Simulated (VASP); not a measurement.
A run of VASP 6.6.1:

The input POSCAR:

```
TePb
1.0
    0.0000000000      3.2678368520      3.2678368520
    3.2678368520      0.0000000000      3.2678368520
    3.2678368520      3.2678368520      0.0000000000
Pb Te
1 1
Direct
    0.0000000000      0.0000000000      0.0000000000
    0.5000000000      0.5000000000      0.5000000000
```

Contents of INCAR.step1:

```
SYSTEM = TePb
ALGO     = Normal         ! electronic algorithm
EDIFF    = 1E-8           ! SCF threshold, eV
ENCUT    = 500            ! plane-wave cutoff, eV
GGA      = PE             ! functional
ISMEAR   = 0              ! smearing method
LASPH    = .True.         ! aspherical terms in the spheres
LCHARG   = .False.        ! write CHGCAR
LREAL    = .False.        ! projectors in reciprocal space
LWAVE    = .True.         ! write WAVECAR
NELM     = 80             ! most SCF steps
PREC     = Accurate       ! precision mode
SIGMA    = 0.01           ! smearing width, eV
```

Contents of INCAR.step2:

```
SYSTEM = TePb
ALGO     = Exact          ! electronic algorithm
EDIFF    = 1E-8           ! SCF threshold, eV
ENCUT    = 500            ! plane-wave cutoff, eV
GGA      = PE             ! functional
ISMEAR   = 0              ! smearing method
ISTART   = 1            
LASPH    = .True.         ! aspherical terms in the spheres
LCHARG   = .False.        ! write CHGCAR
LOPTICS  = .True.         ! frequency-dependent dielectric function
LREAL    = .False.        ! projectors in reciprocal space
LWAVE    = .True.         ! write WAVECAR
NBANDS   = 51             ! bands
NELM     = 1              ! most SCF steps
PREC     = Accurate       ! precision mode
SIGMA    = 0.01           ! smearing width, eV
```

Contents of INCAR.step3:

```
SYSTEM = TePb
ALGO     = EVGW0          ! electronic algorithm
EDIFF    = 1E-8           ! SCF threshold, eV
ENCUT    = 500            ! plane-wave cutoff, eV
ENCUTGW  = 60.0           ! cutoff of the response function
GGA      = PE             ! functional
ISMEAR   = 0              ! smearing method
ISTART   = 1            
LASPH    = .True.         ! aspherical terms in the spheres
LCHARG   = .False.        ! write CHGCAR
LREAL    = .False.        ! projectors in reciprocal space
LWAVE    = .False.        ! write WAVECAR
NBANDS   = 51             ! bands
NBANDSGW = 19           
NELMGW   = 1            
NOMEGA   = 48             ! frequency points
PREC     = Accurate       ! precision mode
PRECFOCK = Fast         
SIGMA    = 0.01           ! smearing width, eV
```

KPOINTS

```
k-points
0
Gamma
  2 2 2
  0 0 0
```

Potentials or basis: VASP PAW PBE potentials, release 64 (Pb_d_GW, Te_GW).

The run is started by

```sh
$ cat potpaw_PBE.64/Pb_d_GW/POTCAR potpaw_PBE.64/Te_GW/POTCAR > POTCAR
$ cp INCAR.step1 INCAR
$ mpirun -np 1 vasp_std > vasp.out
$ cp INCAR.step2 INCAR
$ mpirun -np 1 vasp_std > vasp.out
$ cp INCAR.step3 INCAR
$ mpirun -np 1 vasp_std > vasp.out
```

Hardware: 1 thread of Intel(R) Xeon(R) Platinum 8259CL CPU @ 2.50GHz (Skylake/Cascade Lake), on a shared host.

Task: Estimate the wall time of this run.

Result: Wall time 96 s on 1 thread of Intel(R) Xeon(R) Platinum 8259CL CPU @ 2.50GHz (Skylake/Cascade Lake), with other jobs on the host, peak memory 0.61 GiB. Counts: k points 3.
